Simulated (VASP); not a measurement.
# Al3Si13C13N3 (P1) in VASP: further runs

Runs on Al3Si13C13N3. Level: PBEsol. Tasks: single point.

All numbers are computed with VASP 6.6.1; they aren't measurements. Logs are shortened: lines on timing, memory, paths and dates and some standing lists are left out, and cuts for length are marked.

## (1) The cell of the first run

The typed cell holds 96 atoms: a = 9.250 Å, b = 10.681 Å, c = 10.071 Å, α = 90.00°, β = 90.00°, γ = 90.00°.

## (2) Single point, PBEsol

File INCAR:

```
SYSTEM = Al3Si13C13N3
ALGO = Normal
EDIFF = 1E-6
ENCUT = 520
GGA = PS
ISIF = 2
ISMEAR = -1
ISYM = 0
LASPH = .True.
LCHARG = .False.
LREAL = Auto
LWAVE = .False.
NBANDS = 246
NELM = 80
PREC = Accurate
SIGMA = 0.05
```

File KPOINTS:

```
Automatic mesh
0
Gamma
  1 1 1
  0.25 0.25 0.25
```

File POSCAR:

```
Al3Si13C13N3
1.0
    9.2495970000      0.0000000000      0.0000000000
    0.0000000000     10.6805140000      0.0000000000
    0.0000000000      0.0000000000     10.0708040000
Si Al C N
39 9 39 9
Direct
    0.1694340000      0.0798810000      0.2520020000
    0.1678580000      0.0837130000      0.7487240000
    0.0003460000      0.3333740000      0.2484190000
    0.9949440000      0.3358520000      0.7516170000
    0.4969240000      0.0810350000      0.2510950000
    0.5002030000      0.0805070000      0.7484310000
    0.3310690000      0.3288830000      0.7476960000
    0.1664550000      0.5862260000      0.2497600000
    0.1694140000      0.5829790000      0.7527960000
    0.0001070000      0.8351870000      0.2482280000
    0.0020000000      0.8348390000      0.7533830000
    0.8319020000      0.0832630000      0.7490940000
    0.6660240000      0.3324300000      0.2493820000
    0.6649890000      0.3308790000      0.7469640000
    0.4990350000      0.5820390000      0.2494290000
    0.5012500000      0.5878650000      0.7523800000
    0.3292100000      0.8339700000      0.7521900000
    0.8290510000      0.5799570000      0.2488780000
    0.8304800000      0.5844900000      0.7471060000
    0.6673680000      0.8333000000      0.7474480000
    0.9992010000      0.1678270000      0.9967220000
    0.3328600000      0.1676340000      0.9992580000
    0.1690240000      0.4182240000      0.4952820000
    0.1656580000      0.4172640000      0.9968700000
    0.0020240000      0.6677800000      0.0024760000
    0.6683180000      0.1675830000      0.4959230000
    0.6699590000      0.1662990000      0.9986170000
    0.5002580000      0.4166530000      0.5014400000
    0.5002240000      0.4154210000      0.9977300000
    0.3307890000      0.6659940000      0.4995110000
    0.3324350000      0.6663750000      0.9998490000
    0.1637470000      0.9149020000      0.4983070000
    0.1684210000      0.9193960000      0.0024410000
    0.8289340000      0.4164320000      0.5009340000
    0.8353980000      0.4161130000      0.0013640000
    0.6659700000      0.6658810000      0.5048800000
    0.4989530000      0.9154710000      0.4978560000
    0.5031030000      0.9152430000      0.0025650000
    0.8347650000      0.9154600000      0.9973990000
    0.3315500000      0.3320990000      0.2513210000
    0.8340290000      0.0843840000      0.2484520000
    0.3292330000      0.8340640000      0.2502880000
    0.6647980000      0.8365910000      0.2510700000
    0.0017710000      0.1663890000      0.5015070000
    0.3302230000      0.1706940000      0.5019710000
    0.9995390000      0.6663250000      0.4991800000
    0.6675500000      0.6666150000      0.0049190000
    0.8347400000      0.9182540000      0.4988730000
    0.0023660000      0.1669330000      0.1867400000
    0.3323950000      0.1663150000      0.1867780000
    0.3366330000      0.1656730000      0.6892920000
    0.1642730000      0.4173720000      0.1858520000
    0.1673920000      0.4177970000      0.6923110000
    0.9995610000      0.6677390000      0.1881030000
    0.6662540000      0.1688040000      0.1873360000
    0.6652590000      0.1676020000      0.6872680000
    0.4981000000      0.4161980000      0.1896980000
    0.5030960000      0.4144710000      0.6904610000
    0.3326330000      0.6662640000      0.1919960000
    0.1663430000      0.9145060000      0.1891950000
    0.1693670000      0.9162670000      0.6875670000
    0.8352610000      0.4196720000      0.1882280000
    0.8347620000      0.4186760000      0.6876130000
    0.6672620000      0.6678020000      0.1884920000
    0.6665700000      0.6617360000      0.6891900000
    0.5003010000      0.9176000000      0.1876540000
    0.4963790000      0.9165320000      0.6884060000
    0.8350030000      0.9152300000      0.6894370000
    0.1675400000      0.0837540000      0.4367720000
    0.1656570000      0.0837140000      0.9383390000
    0.9986030000      0.3333520000      0.4399280000
    0.9986560000      0.3337570000      0.9360520000
    0.5016640000      0.0837780000      0.4433070000
    0.5013760000      0.0843030000      0.9392460000
    0.3333230000      0.3320250000      0.4393000000
    0.3301680000      0.3326820000      0.9404050000
    0.1680120000      0.5820640000      0.4402680000
    0.1674560000      0.5824480000      0.9387650000
    0.8351520000      0.0827730000      0.9371870000
    0.6619710000      0.3332010000      0.4388630000
    0.4980130000      0.5844320000      0.4361030000
    0.3353790000      0.8322490000      0.4366260000
    0.3343540000      0.8322480000      0.9366660000
    0.8344720000      0.5846800000      0.4363810000
    0.8285330000      0.5842610000      0.9382350000
    0.6690900000      0.8359230000      0.4364620000
    0.6653380000      0.8347040000      0.9395220000
    0.9989740000      0.1653390000      0.6890300000
    0.9999080000      0.6696420000      0.6864630000
    0.3329770000      0.6663020000      0.6849410000
    0.8338740000      0.9181590000      0.1886730000
    0.9999890000      0.8320650000      0.4400780000
    0.0013630000      0.8311560000      0.9378760000
    0.8362990000      0.0806750000      0.4413720000
    0.6665660000      0.3354950000      0.9383200000
    0.5000850000      0.5819860000      0.9402630000
```

Potentials or basis: VASP PAW PBE potentials, release 64 (Si, Al, C, N).

Started as:

```console
$ cat potpaw_PBE.64/Si/POTCAR potpaw_PBE.64/Al/POTCAR potpaw_PBE.64/C/POTCAR potpaw_PBE.64/N/POTCAR > POTCAR
$ mpirun -np 1 vasp_std > vasp.out
```

OUTCAR:

```text
SYSTEM = Al3Si13C13N3
   EDIFF = 1E-6
   ENCUT = 520
   GGA = PS
   ISIF = 2
   ISMEAR = -1
   ISYM = 0
   LASPH = .True.
   LREAL = Auto
   NELM = 80
   PREC = Accurate

 ion  position               nearest neighbor table
   1  0.169  0.080  0.252-  69 1.86  60 1.88  50 1.89  49 1.92  42 3.01   5 3.03  33 3.04  32 3.04
                            10 3.05  45 3.08  40 3.08  44 3.09  41 3.10  22 3.11   3 3.13
   2  0.168  0.084  0.749-  51 1.89  88 1.89  61 1.89  70 1.91   7 3.02  45 3.05  44 3.06  17 3.06
                            11 3.07   6 3.07  21 3.08  22 3.08  33 3.10  32 3.10  12 3.11   4 3.13
   3  0.000  0.333  0.248-  52 1.87  49 1.88  62 1.88  71 1.93  35 3.05  40 3.06  23 3.07  41 3.07
                            18 3.07  21 3.09  24 3.09  13 3.09   8 3.11  44 3.11  34 3.13   1 3.13
   4  0.995  0.336  0.752-  63 1.84  72 1.86  53 1.91  88 1.93  35 3.04  21 3.05  14 3.05  24 3.06
                            19 3.06  34 3.08  12 3.09   9 3.09  44 3.10   7 3.11   2 3.13
   5  0.497  0.081  0.251-  66 1.86  50 1.89  55 1.93  73 1.94   1 3.03  43 3.04  37 3.05  42 3.06
                            38 3.07  26 3.07  40 3.09  22 3.10  13 3.11  45 3.11  41 3.12  27 3.14
   6  0.500  0.081  0.748-  67 1.85  51 1.86  56 1.89  74 1.92  20 3.06  12 3.07  17 3.07   2 3.07
                            14 3.08  37 3.08   7 3.08  45 3.09  22 3.11  27 3.11  38 3.11  26 3.12
   7  0.331  0.329  0.748-  51 1.84  53 1.87  58 1.92  76 1.94  45 3.00   2 3.02  22 3.06  28 3.08
                             6 3.08  24 3.09  14 3.09   9 3.10  23 3.10  29 3.11   4 3.11
   8  0.166  0.586  0.250-  59 1.85  54 1.88  52 1.91  77 1.92  25 3.05  42 3.05  23 3.06  30 3.06
                            31 3.07  46 3.07  10 3.07  15 3.08   3 3.11  40 3.11  24 3.12  18 3.12
   9  0.169  0.583  0.753-  53 1.87  78 1.87  90 1.88  89 1.94  24 3.03  31 3.04  17 3.06  16 3.07
[... 125 lines left out ...]
  95  0.667  0.335  0.938-  29 1.86  35 1.89  27 1.91  14 1.93
  96  0.500  0.582  0.940-  29 1.87  31 1.89  16 1.89  47 1.91

IMPORTANT INFORMATION: All symmetrisations will be switched off!
NOSYMM: (Re-)initialisation of all symmetry stuff for point group C_1.

----------------------------------------------------------------------------------------

                                     Primitive cell

  volume of cell :     994.8993

  direct lattice vectors                    reciprocal lattice vectors
     9.249597000  0.000000000  0.000000000     0.108112818  0.000000000  0.000000000
     0.000000000 10.680514000  0.000000000     0.000000000  0.093628453  0.000000000
     0.000000000  0.000000000 10.070804000     0.000000000  0.000000000  0.099296938

  length of vectors
     9.249597000 10.680514000 10.070804000     0.108112818  0.093628453  0.099296938

  position of ions in fractional coordinates (direct lattice)
     0.169434000  0.079881000  0.252002000
     0.167858000  0.083713000  0.748724000
     0.000346000  0.333374000  0.248419000
     0.994944000  0.335852000  0.751617000
     0.496924000  0.081035000  0.251095000
     0.500203000  0.080507000  0.748431000
[... 88 lines left out ...]
     0.666566000  0.335495000  0.938320000
     0.500085000  0.581986000  0.940263000

  ion indices of the primitive-cell ions
   primitive index   ion index
                 1           1
                 2           2
                 3           3
                 4           4
                 5           5
                 6           6
[... 88 lines left out ...]
                95          95
                96          96

----------------------------------------------------------------------------------------

 KPOINTS: Automatic mesh
[... 33 lines left out ...]
   dimension x,y,z NGXF=   140 NGYF=  160 NGZF=  160
   ions per type =              39   9  39   9
   NGX,Y,Z   is equivalent  to a cutoff of  12.58, 12.45, 13.21 a.u.
   NGXF,Y,Z  is equivalent  to a cutoff of  25.16, 24.90, 26.41 a.u.
 SYSTEM =  Al3Si13C13N3
   PREC   = accura    normal or accurate (medium, high low for compatibility)
[... 17 lines left out ...]
   TEBEG  =    0.0;   TEEND  =   0.0 temperature during run
   PSTRESS=    0.0 pullay stress
   NELECT =     384.0000    total number of electrons
   NUPDOWN=      -1.0000    fix difference up-down
   EMIN   =  10.00;   EMAX   =-10.00  energy-range for DOS
   EFERMI =   0.00;   METHOD = LEGACY
   ISMEAR =    -1;   SIGMA  =   0.05  broadening in eV -4-tet -1-fermi 0-gaus
   EFERMI_NEDOS =   21; number of points for ismear=-14 and -15
   IALGO  =     38    algorithm
   IMIX   =      4    mixing-type and parameters
     AMIX     =   0.40;   BMIX     =  1.00
     AMIX_MAG =   1.60;   BMIX_MAG =  1.00
  volume/ion in A,a.u.               =      10.36        69.94
  Fermi-wavevector in a.u.,A,eV,Ry     =   1.191952  2.252463 19.330481  1.420750
  Thomas-Fermi vector in A             =   2.328002
   LORBIT       =      0    0 simple, 1 ext, 2 COOP (PROOUT), +10 PAW based schemes
   GGA     = PS    functional components
   LHFCALC =     F    Hartree Fock is set to
   AEXX    =    0.0000 exact exchange contribution
   IVDW    =     0    specifies the selected vdW correction
   LEPSILON=     F    determine dielectric tensor
   LRPA    =     F    only Hartree local field effects (RPA)
 non-spin polarized calculation
  energy-cutoff  :      520.00
  volume of cell :      994.90
 maximum number of plane-waves:     26774
 NGX is ok and might be reduce to    70
   NGX = 35   NGY = 39   NGZ = 37

 number of electron     383.9999993 magnetization

 Free energy of the ion-electron system (eV)
  ---------------------------------------------------
  ext. energy  EPLUGINS =         0.00000000
  ---------------------------------------------------
  free energy    TOTEN  =      -744.11405299 eV

  energy without entropy =     -744.11405087  energy(sigma->0) =     -744.11405193

 E-fermi :   9.3797     XC(G=0): -11.4381

 val. band max:        8.7022481947   @ k =  -0.2500  -0.2500   0.2500
 cond. band min:      10.0443057555   @ k =   0.2500  -0.2500  -0.2500
 fundamental gap:      1.3420575608
 Fermi energy:         9.3797253243

 k-point     1 :       0.2500    0.2500    0.2500
  band No.  band energies     occupation
      1     -10.0180      2.00000
      2      -9.7508      2.00000
      3      -9.3894      2.00000
      4      -8.8423      2.00000
      5      -8.6977      2.00000
      6      -8.5848      2.00000
[... 817 lines left out ...]
    203      11.4977      0.00000
    204      11.5635      0.00000
 [bands above 204 left out]

------------------------ aborting loop because EDIFF is reached ----------------------------------------

  FORCE on cell =-STRESS in cart. coord.  units (eV):
  Direction    XX          YY          ZZ          XY          YZ          ZX
  --------------------------------------------------------------------------------------
  -------------------------------------------------------------------------------------
  Total        8.1541670     13.0926493     10.0133269     -4.4553588      0.2107524      2.5169833
  in kB       13.1314013     21.0842913     16.1253766     -7.1748720      0.3393939      4.0533285
  external PRESSURE =      16.7803564 kB  Pullay stress =       0.0000000 kB

 VOLUME and BASIS-vectors are now :
 -----------------------------------------------------------------------------
  energy-cutoff  :      520.00
  volume of cell :      994.90
      direct lattice vectors                 reciprocal lattice vectors
     9.249597000  0.000000000  0.000000000     0.108112818  0.000000000  0.000000000
     0.000000000 10.680514000  0.000000000     0.000000000  0.093628453  0.000000000
     0.000000000  0.000000000 10.070804000     0.000000000  0.000000000  0.099296938

 POSITION                                       TOTAL-FORCE (eV/Angst)
 -----------------------------------------------------------------------------------
      1.56720      0.85317      2.53786        -0.144697      1.552567     -0.254258
      1.55262      0.89410      7.54025         0.786003      0.601279      0.157156
      0.00320      3.56061      2.50178         0.596020     -0.445259      0.520144
      9.20283      3.58707      7.56939         1.207104     -0.216223     -0.587209
      4.59635      0.86550      2.52873        -0.049396      0.286532     -0.187721
      4.62668      0.85986      7.53730        -0.638144      0.399248      0.679088
[... 88 lines left out ...]
      6.16547      3.58326      9.44964         0.265407     -0.165273     -0.953701
      4.62558      6.21591      9.46920        -1.682309     -0.535191     -2.103969
 -----------------------------------------------------------------------------------
    total drift:                               -0.034830      0.027085     -0.035322

  FREE ENERGIE OF THE ION-ELECTRON SYSTEM (eV)
  ---------------------------------------------------
  free  energy   TOTEN  =      -744.1140529926 eV

  energy  without entropy=     -744.1140508738  energy(sigma->0) =     -744.11405193
```

It took 24 min on 1 thread of AMD EPYC 7R43 (Zen 3), shared host; peak memory 1.2 GiB.

Results:

* Free energy: -744.1141 eV
* Pressure: 1.7 GPa
* Largest force: 3.883 eV/Å
* Band gap on the k mesh: 1.34 eV (least direct gap 1.38 eV)

Forces on the atoms (eV/Å):
```
Si  -0.145  1.553 -0.254
Si   0.786  0.601  0.157
Si   0.596 -0.445  0.520
Si   1.207 -0.216 -0.587
Si  -0.049  0.287 -0.188
Si  -0.638  0.399  0.679
Si   0.560  0.146  0.480
Si   0.661 -1.380  0.155
Si  -0.901 -0.789 -0.575
Si  -0.177 -0.028  0.488
Si  -0.756  0.417 -1.408
Si   0.126 -0.504 -0.114
Si  -0.391  0.373 -0.212
Si   0.615  0.740  0.025
Si   0.849  0.761 -0.481
Si   0.216 -2.124 -0.066
Si   1.616  0.898 -0.541
Si  -0.777  1.760  0.319
Si   0.707 -0.679  1.550
Si  -0.454  0.483  0.785
Si   0.604 -0.069  2.400
Si   0.547 -0.550  1.866
Si   0.054 -1.221 -0.311
Si  -0.021 -0.665  2.365
Si  -1.198 -1.426  0.593
Si  -0.283 -1.399 -0.753
Si  -1.289 -0.702  1.959
Si  -1.753 -0.242 -1.468
Si  -1.062 -0.069  2.424
Si   0.541  0.381 -2.596
Si   0.315  0.058  2.650
Si   1.253  1.195 -1.756
Si   0.671  0.070  1.198
Si   1.253  0.385 -1.862
Si   0.149  1.161  0.714
Si   0.182  1.167 -3.495
Si   1.017  0.448 -0.878
Si   0.119  1.115  1.616
Si  -1.745  0.121  1.377
Al  -0.373 -0.112  0.095
Al   0.180  0.257  0.954
Al   2.093 -0.211 -0.237
Al  -0.141 -0.938 -0.401
Al  -0.274 -0.309 -1.406
Al   0.621 -1.043 -1.010
Al   0.147  0.057 -0.969
Al  -0.615  0.690  0.551
Al  -0.429 -0.154 -0.571
C    1.114  0.491 -1.020
C   -0.114 -2.196 -0.841
C   -1.237 -0.282  2.278
C   -1.679  1.616 -0.874
C   -0.669  0.360 -0.588
C   -0.470  0.897 -0.055
C   -1.064  0.589 -1.009
C    1.160 -0.272  0.245
C    2.369  0.965 -2.153
C   -0.930  1.467  1.098
C    0.058 -1.851 -2.351
C   -3.258  0.947 -1.565
C   -1.704 -0.862  0.537
C   -0.557 -1.539 -0.688
C   -0.743 -0.493  0.637
C   -0.157 -2.111  1.613
C   -0.452  1.326  0.542
C   -0.489  1.676 -1.588
C    0.221 -1.309  0.159
C    1.149  0.041  2.038
C   -0.852 -3.248  0.025
C   -0.531 -0.556 -1.291
C   -0.416  1.938 -0.146
C   -0.517 -0.432 -0.653
C    1.567 -0.775 -0.944
C    0.250  0.323 -1.122
C    0.204  3.248  1.848
C    1.008  0.743 -1.619
C    0.994  0.455  0.082
C    0.096  1.504 -1.415
C    0.325  0.166 -0.719
C    1.202 -0.066  0.120
C    0.286 -0.388  2.179
C   -1.446 -0.590  3.555
C   -0.648 -0.704 -0.560
C   -2.064 -1.320  0.854
C    3.150 -1.115 -1.902
C   -1.454 -1.528  2.902
C    1.117  0.986 -1.599
N   -0.159  0.228  1.965
N    0.589  0.333  2.654
N   -0.220  0.013  1.677
N    2.315 -1.242 -1.747
N    1.201  1.060 -1.512
N    0.146  0.210 -0.092
N   -1.486  1.753  0.320
N    0.265 -0.165 -0.954
N   -1.682 -0.535 -2.104
```

Levels at points of the mesh, in eV from the valence-band top:
```
           k point  band 188  band 189  band 190  band 191  band 192  band 193  band 194  band 195  band 196  band 197
(0.25, 0.25, 0.25)     -0.68     -0.60     -0.55     -0.37      0.00      1.38      1.64      1.88      2.04      2.11
```

Caveat: the PAW data sets were made with another functional, which shifts forces and pressure a little; a shifted mesh leaves out Γ, where band edges can lie. A k mesh can miss the band edges.

(Continued in part 2 of 2.)
